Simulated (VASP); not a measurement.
# CaO: single point with PBE+D3(BJ)

Crystal: CaO.

```
Ca O
1.0
     0.00000    2.39170    2.39170
     2.39170    0.00000    2.39170
     2.39170    2.39170    0.00000
Ca O
1 1
Direct
  0.00000 0.00000 0.00000
  0.50000 0.50000 0.50000
```

```json
{
 "Program": "VASP 6.6.1",
 "Task": "single point",
 "Functional": "PBE",
 "Dispersion": "D3(BJ)",
 "Potentials or basis": "VASP PAW PBE potentials, release 64 (Ca_sv, O)",
 "Cutoff": "600 eV",
 "k mesh": "8 × 8 × 8",
 "Occupations": "gaussian, width 0.02 eV",
 "Spin": "no spin polarisation",
 "Dipole correction": "no",
 "Further INCAR settings": "ALGO = Normal; EDIFF = 1e-06; NBANDS = 15"
}
```

```
Pressure                   : 0.5 GPa
Band gap on the k mesh     : 3.63 eV (least direct gap 4.00 eV)
Dispersion energy per atom : -0.276 eV
```

Levels at points of the mesh, in eV from the valence-band top:
| k point | band 6 | band 7 | band 8 | band 9 | band 10 | band 11 |
| --- | --- | --- | --- | --- | --- | --- |
| (0.00, 0.00, 0.00) | 0.00 | 0.00 | 0.00 | 4.83 | 6.26 | 6.26 |
| (0.50, 0.00, 0.00) | -2.67 | -1.23 | -1.23 | 7.12 | 8.43 | 8.43 |
| (0.50, 0.50, 0.00) | -1.29 | -0.37 | -0.37 | 3.63 | 8.15 | 8.98 |

It took 14 s on 1 thread of Intel Xeon 8481C (shared host), peak memory 0.17 GiB.

A k mesh can miss the band edges.
